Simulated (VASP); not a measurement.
# Pt (Fm-3m) in VASP: single point with PBE

Aim: the single point of Pt with PBE.

Everything below comes from runs of VASP 6.6.1. Logs are shortened: lines on timing, memory, paths and dates and some standing lists are left out, and cuts for length are marked.

### Step 1. The cell of the first run

The structure is cubic, space group Fm-3m (No. 225). Conventional cell: a = 3.970 Å, b = 3.970 Å, c = 3.970 Å, α = 90.00°, β = 90.00°, γ = 90.00°. Pt (site symmetry m-3m) has 12 Pt at 2.81 Å within 3.7 Å.

### Step 2. Single point, PBE

The input, INCAR:

```
SYSTEM = Pt
PREC     = Accurate       ! precision mode
ENCUT    = 500            ! plane-wave cutoff, eV
EDIFF    = 1E-6           ! SCF threshold, eV
ISMEAR   = 1              ! smearing method
SIGMA    = 0.1            ! smearing width, eV
LREAL    = .False.        ! projectors in reciprocal space
LASPH    = .True.         ! aspherical terms in the spheres
NELM     = 120            ! most SCF steps
ALGO     = Normal         ! electronic algorithm
ISIF     = 2              ! what is computed and relaxed
LWAVE    = .False.        ! write WAVECAR
LCHARG   = .False.        ! write CHGCAR
GGA      = PE             ! functional
NBANDS   = 94             ! bands
GGA_COMPAT= .False.
```

The input, KPOINTS:

```
Automatic mesh
0
Gamma
  6 6 6
  0 0 0
```

The input, POSCAR:

```
Pt
1.0
   -3.9695466962      3.9695466962      3.9695466962
    3.9695466962     -3.9695466962      3.9695466962
    3.9695466962      3.9695466962     -3.9695466962
Pt
16
Direct
    0.0000000000      0.0000000000      0.0000000000
    0.0000000000      0.2500000000      0.7500000000
    0.0000000000      0.5000000000      0.5000000000
    0.0000000000      0.7500000000      0.2500000000
    0.2500000000      0.0000000000      0.7500000000
    0.2500000000      0.2500000000      0.5000000000
    0.2500000000      0.5000000000      0.2500000000
    0.2500000000      0.7500000000      0.0000000000
    0.5000000000      0.0000000000      0.5000000000
    0.5000000000      0.2500000000      0.2500000000
    0.5000000000      0.5000000000      0.0000000000
    0.5000000000      0.7500000000      0.7500000000
    0.7500000000      0.0000000000      0.2500000000
    0.7500000000      0.2500000000      0.0000000000
    0.7500000000      0.5000000000      0.7500000000
    0.7500000000      0.7500000000      0.5000000000
```

Potentials or basis: VASP PAW PBE potentials, release 64 (Pt).

Launch:

```
$ cat potpaw_PBE.64/Pt/POTCAR > POTCAR
$ mpirun -np 1 vasp_std > vasp.out
```

OUTCAR:

```text
SYSTEM = Pt
   PREC = Accurate
   ENCUT = 500
   EDIFF = 1E-6
   ISMEAR = 1
   LREAL = .False.
   LASPH = .True.
   NELM = 120
   ISIF = 2
   GGA = PE

 ion  position               nearest neighbor table
   1  0.000  0.000  0.000-   2 2.81   4 2.81   5 2.81   6 2.81   7 2.81   8 2.81  10 2.81  13 2.81
                            14 2.81  16 2.81  15 2.81  12 2.81
   2  0.000  0.250  0.750-   1 2.81   3 2.81   5 2.81   6 2.81   7 2.81   8 2.81  11 2.81  14 2.81
                            15 2.81  13 2.81  16 2.81   9 2.81
   3  0.000  0.500  0.500-   2 2.81   4 2.81   5 2.81   6 2.81   7 2.81   8 2.81  12 2.81  15 2.81
                            16 2.81  14 2.81  13 2.81  10 2.81
   4  0.000  0.750  0.250-   1 2.81   3 2.81   5 2.81   6 2.81   7 2.81   8 2.81   9 2.81  13 2.81
                            16 2.81  15 2.81  14 2.81  11 2.81
   5  0.250  0.000  0.750-   1 2.81   2 2.81   6 2.81   8 2.81   9 2.81  10 2.81  11 2.81  12 2.81
                            14 2.81   4 2.81   3 2.81  16 2.81
   6  0.250  0.250  0.500-   2 2.81   3 2.81   5 2.81   7 2.81   9 2.81  10 2.81  11 2.81  12 2.81
                            15 2.81   1 2.81   4 2.81  13 2.81
   7  0.250  0.500  0.250-   3 2.81   4 2.81   6 2.81   8 2.81   9 2.81  10 2.81  11 2.81  12 2.81
                            16 2.81   2 2.81   1 2.81  14 2.81
   8  0.250  0.750  0.000-   1 2.81   4 2.81   5 2.81   7 2.81   9 2.81  10 2.81  11 2.81  12 2.81
                            13 2.81   3 2.81   2 2.81  15 2.81
   9  0.500  0.000  0.500-   2 2.81   5 2.81   6 2.81  10 2.81  12 2.81  13 2.81  14 2.81  15 2.81
                            16 2.81   8 2.81   7 2.81   4 2.81
  10  0.500  0.250  0.250-   3 2.81   6 2.81   7 2.81   9 2.81  11 2.81  13 2.81  14 2.81  15 2.81
                            16 2.81   5 2.81   8 2.81   1 2.81
  11  0.500  0.500  0.000-   4 2.81   7 2.81   8 2.81  10 2.81  12 2.81  13 2.81  14 2.81  15 2.81
                            16 2.81   6 2.81   5 2.81   2 2.81
  12  0.500  0.750  0.750-   1 2.81   5 2.81   8 2.81   9 2.81  11 2.81  13 2.81  14 2.81  15 2.81
                            16 2.81   7 2.81   6 2.81   3 2.81
  13  0.750  0.000  0.250-   1 2.81   2 2.81   3 2.81   4 2.81   6 2.81   9 2.81  10 2.81  14 2.81
                            16 2.81  12 2.81  11 2.81   8 2.81
  14  0.750  0.250  0.000-   1 2.81   2 2.81   3 2.81   4 2.81   7 2.81  10 2.81  11 2.81  13 2.81
                            15 2.81   9 2.81  12 2.81   5 2.81
  15  0.750  0.500  0.750-   1 2.81   2 2.81   3 2.81   4 2.81   8 2.81  11 2.81  12 2.81  14 2.81
                            16 2.81  10 2.81   9 2.81   6 2.81
  16  0.750  0.750  0.500-   1 2.81   2 2.81   3 2.81   4 2.81   5 2.81   9 2.81  12 2.81  13 2.81
                            15 2.81  11 2.81  10 2.81   7 2.81

  LATTYP: Found a body centered cubic cell.
 ALAT       =     7.9390933924

  Lattice vectors:

 A1 = (  -3.9695466962,   3.9695466962,   3.9695466962)
 A2 = (   3.9695466962,  -3.9695466962,   3.9695466962)
 A3 = (   3.9695466962,   3.9695466962,  -3.9695466962)

Analysis of symmetry for initial positions (statically):
=====================================================================
 Subroutine PRICEL returns following result:

  LATTYP: Found a face centered cubic cell.
 ALAT       =     3.9695466962

  Lattice vectors:

 A1 = (   1.9847733481,  -1.9847733481,   0.0000000000)
 A2 = (   0.0000000000,  -1.9847733481,  -1.9847733481)
 A3 = (   1.9847733481,   0.0000000000,  -1.9847733481)

  16 primitive cells build up your supercell.

 Routine SETGRP: Setting up the symmetry group for a
 body centered cubic supercell.

 Subroutine GETGRP returns: Found 48 space group operations
 (whereof 48 operations were pure point group operations)
 out of a pool of 48 trial point group operations.

The static configuration has the point symmetry O_h .

Analysis of symmetry for dynamics (positions and initial velocities):
=====================================================================
 Subroutine PRICEL returns following result:

  LATTYP: Found a face centered cubic cell.
 ALAT       =     3.9695466962

  Lattice vectors:

 A1 = (   1.9847733481,  -1.9847733481,   0.0000000000)
 A2 = (   0.0000000000,  -1.9847733481,  -1.9847733481)
 A3 = (   1.9847733481,   0.0000000000,  -1.9847733481)

  16 primitive cells build up your supercell.

 Routine SETGRP: Setting up the symmetry group for a
 body centered cubic supercell.

 Subroutine GETGRP returns: Found 48 space group operations
 (whereof 48 operations were pure point group operations)
 out of a pool of 48 trial point group operations.

The dynamic configuration has the point symmetry O_h .

 Subroutine INISYM returns: Found 48 space group operations
 (whereof 48 operations are pure point group operations),
 and found    16 'primitive' translations

----------------------------------------------------------------------------------------

                                     Primitive cell

  volume of cell :      15.6373

  direct lattice vectors                    reciprocal lattice vectors
     1.984773348 -1.984773348  0.000000000     0.251917933 -0.251917933  0.251917933
     0.000000000 -1.984773348 -1.984773348    -0.251917933 -0.251917933 -0.251917933
     1.984773348  0.000000000 -1.984773348     0.251917933  0.251917933 -0.251917933

  length of vectors
     2.806893387  2.806893387  2.806893387     0.436334660  0.436334660  0.436334660

  position of ions in fractional coordinates (direct lattice)
     0.000000000  0.000000000  0.000000000

  ion indices of the primitive-cell ions
   primitive index   ion index
                 1           1

----------------------------------------------------------------------------------------

 KPOINTS: Automatic mesh

Automatic generation of k-mesh.
 Grid dimensions read from file:
 generate k-points for:    6    6    6

 Generating k-lattice:

  Cartesian coordinates                     Fractional coordinates (reciprocal lattice)
     0.000000000  0.020993161  0.020993161     0.166666667  0.000000000  0.000000000
     0.020993161  0.000000000  0.020993161     0.000000000  0.166666667  0.000000000
     0.020993161  0.020993161  0.000000000     0.000000000  0.000000000  0.166666667

  Length of vectors
     0.029688813  0.029688813  0.029688813

  Shift w.r.t. Gamma in fractional coordinates (k-lattice)
     0.000000000  0.000000000  0.000000000

 Subroutine IBZKPT returns following result:
 ===========================================

 Found     16 irreducible k-points:

 Following reciprocal coordinates:
            Coordinates               Weight
  0.000000  0.000000  0.000000      1.000000
  0.166667  0.000000  0.000000     12.000000
  0.333333  0.000000  0.000000     12.000000
  0.500000  0.000000  0.000000      6.000000
  0.166667  0.166667  0.000000     24.000000
  0.333333  0.166667  0.000000     48.000000
[... 8 lines left out ...]
  0.500000  0.500000  0.333333     12.000000
  0.500000  0.500000  0.500000      1.000000
   k-points           NKPTS =     16   k-points in BZ     NKDIM =     16   number of bands    NBANDS=     94
   number of dos      NEDOS =    301   number of ions     NIONS =     16
   total plane-waves  NPLWV = 125000
   dimension x,y,z NGX =    50 NGY =   50 NGZ =   50
   dimension x,y,z NGXF=   100 NGYF=  100 NGZF=  100
   ions per type =              16
   NGX,Y,Z   is equivalent  to a cutoff of  12.09, 12.09, 12.09 a.u.
   NGXF,Y,Z  is equivalent  to a cutoff of  24.18, 24.18, 24.18 a.u.
 SYSTEM =  Pt
   PREC   = accura    normal or accurate (medium, high low for compatibility)
   ISTART =      0    job   : 0-new  1-cont  2-samecut
   ICHARG =      2    charge: 1-file 2-atom 10-const
   ISPIN  =      1    spin polarized calculation?
   LNONCOLLINEAR =      F non collinear calculations
   LSORBIT =      F    spin-orbit coupling
   LASPH  =      T    aspherical Exc in radial PAW
   ENCUT  =  500.0 eV  36.75 Ry    6.06 a.u.  12.54 12.54 12.54*2*pi/ulx,y,z
   NELM   =    120;   NELMIN=  2; NELMDL= -5     # of ELM steps
   EDIFF  = 0.1E-05   stopping-criterion for ELM
   LREAL  =      F    real-space projection
   EDIFFG = 0.1E-04   stopping-criterion for IOM
   NSW    =      0    number of steps for IOM
   IBRION =     -1    ionic relax: 0-MD 1-quasi-New 2-CG
   NFREE  =      0    steps in history (QN), initial steepest desc. (CG)
   ISIF   =      2    stress and relaxation
   ISYM   =      2    0-nonsym 1-usesym 2-fastsym
   POTIM  = 0.5000    time-step for ionic-motion
   TEBEG  =    0.0;   TEEND  =   0.0 temperature during run
   PSTRESS=    0.0 pullay stress
   NELECT =     160.0000    total number of electrons
   NUPDOWN=      -1.0000    fix difference up-down
   EMIN   =  10.00;   EMAX   =-10.00  energy-range for DOS
   EFERMI =   0.00;   METHOD = LEGACY
   ISMEAR =     1;   SIGMA  =   0.10  broadening in eV -4-tet -1-fermi 0-gaus
   EFERMI_NEDOS =   21; number of points for ismear=-14 and -15
   IALGO  =     38    algorithm
   IMIX   =      4    mixing-type and parameters
     AMIX     =   0.40;   BMIX     =  1.00
     AMIX_MAG =   1.60;   BMIX_MAG =  1.00
  volume/ion in A,a.u.               =      15.64       105.53
  Fermi-wavevector in a.u.,A,eV,Ry     =   1.410438  2.665341 27.066540  1.989335
  Thomas-Fermi vector in A             =   2.532392
   LORBIT       =      0    0 simple, 1 ext, 2 COOP (PROOUT), +10 PAW based schemes
   GGA     = PE    functional components
   LHFCALC =     F    Hartree Fock is set to
   AEXX    =    0.0000 exact exchange contribution
   IVDW    =     0    specifies the selected vdW correction
   LEPSILON=     F    determine dielectric tensor
   LRPA    =     F    only Hartree local field effects (RPA)
 non-spin polarized calculation
 Methfessel and Paxton  Order N= 1 SIGMA  =   0.10
  energy-cutoff  :      500.00
  volume of cell :      250.20
 maximum number of plane-waves:      6434
   NGX = 25   NGY = 25   NGZ = 25

 number of electron     160.0000018 magnetization

 Free energy of the ion-electron system (eV)
  ---------------------------------------------------
  ext. energy  EPLUGINS =         0.00000000
  ---------------------------------------------------
  free energy    TOTEN  =       -97.50956795 eV

  energy without entropy =      -97.47174410  energy(sigma->0) =      -97.49696000

 E-fermi :  10.5732     XC(G=0): -13.2739

 val. band max:       10.5730578159   @ k =   0.5000   0.5000   0.3333
 cond. band min:      10.5776745539   @ k =   0.0000   0.0000   0.0000
 fundamental gap:      0.0046167380
 Fermi energy:        10.5731853668

 k-point     1 :       0.0000    0.0000    0.0000
  band No.  band energies     occupation
      1       0.7668      2.00000
      2       3.8967      2.00000
      3       3.8967      2.00000
      4       3.8967      2.00000
      5       4.3314      2.00000
      6       4.3314      2.00000
[... 84 lines left out ...]
     91      12.3603     -0.00000
     92      12.3603     -0.00000

 k-point     2 :       0.1667    0.0000    0.0000
  band No.  band energies     occupation
      1       0.9466      2.00000
      2       3.9967      2.00000
      3       3.9967      2.00000
      4       4.0218      2.00000
      5       4.2493      2.00000
      6       4.4228      2.00000
[... 1319 lines left out ...]
     91      16.0953      0.00000
     92      16.0953      0.00000

 k-point    16 :       0.5000    0.5000    0.5000
  band No.  band energies     occupation
      1       3.4491      2.00000
      2       3.4491      2.00000
      3       3.4491      2.00000
      4       3.4491      2.00000
      5       3.4491      2.00000
      6       3.4491      2.00000
[... 84 lines left out ...]
     91      16.1487      0.00000
     92      16.1487      0.00000
 [bands above 92 left out]

------------------------ aborting loop because EDIFF is reached ----------------------------------------

  FORCE on cell =-STRESS in cart. coord.  units (eV):
  Direction    XX          YY          ZZ          XY          YZ          ZX
  --------------------------------------------------------------------------------------
  -------------------------------------------------------------------------------------
  Total       -0.6287843     -0.6287843     -0.6287843     -0.0000000     -0.0000000      0.0000000
  in kB       -4.0265172     -4.0265172     -4.0265172     -0.0000000     -0.0000000      0.0000000
  external PRESSURE =      -4.0265172 kB  Pullay stress =       0.0000000 kB

 VOLUME and BASIS-vectors are now :
 -----------------------------------------------------------------------------
  energy-cutoff  :      500.00
  volume of cell :      250.20
      direct lattice vectors                 reciprocal lattice vectors
    -3.969546696  3.969546696  3.969546696     0.000000000  0.125958967  0.125958967
     3.969546696 -3.969546696  3.969546696     0.125958967  0.000000000  0.125958967
     3.969546696  3.969546696 -3.969546696     0.125958967  0.125958967  0.000000000

 POSITION                                       TOTAL-FORCE (eV/Angst)
 -----------------------------------------------------------------------------------
      0.00000      0.00000      0.00000         0.000000     -0.000000     -0.000000
      3.96955      1.98477     -1.98477         0.000000      0.000000     -0.000000
      3.96955      0.00000      0.00000        -0.000000     -0.000000      0.000000
      3.96955     -1.98477      1.98477         0.000000     -0.000000      0.000000
      1.98477      3.96955     -1.98477        -0.000000      0.000000     -0.000000
      1.98477      1.98477      0.00000        -0.000000     -0.000000      0.000000
[... 8 lines left out ...]
      1.98477      3.96955      1.98477        -0.000000     -0.000000      0.000000
      1.98477      1.98477      3.96955        -0.000000      0.000000     -0.000000
 -----------------------------------------------------------------------------------
    total drift:                               -0.000000      0.000000      0.000000

  FREE ENERGIE OF THE ION-ELECTRON SYSTEM (eV)
  ---------------------------------------------------
  free  energy   TOTEN  =       -97.5095679504 eV

  energy  without entropy=      -97.4717441002  energy(sigma->0) =      -97.49696000
```

Run time: 14 min. Hardware: 1 thread of Oxide Virtual Turin-like, shared host; peak memory 0.44 GiB.

Results:

| Property | Result |
| --- | --- |
| Free energy | -97.5096 eV |
| Pressure | -0.4 GPa |
| Band gap on the k mesh | zero (bands 80 and 81 overlap by 0.68 eV) |

Levels at points of the mesh, in eV from the Fermi level:
```tsv
k point	band 75	band 76	band 77	band 78	band 79	band 80	band 81	band 82
(0.00, 0.00, 0.00)	0.00	0.46	0.46	0.46	0.46	0.46	0.46	1.79
(0.50, 0.00, 0.00)	-0.37	-0.37	-0.28	-0.28	-0.28	-0.28	-0.18	-0.18
(0.50, 0.50, 0.50)	-0.32	-0.32	0.04	0.04	0.04	0.04	0.04	0.04
```

Caveat: spin-orbit coupling is left out, which moves the levels of the heavy elements.
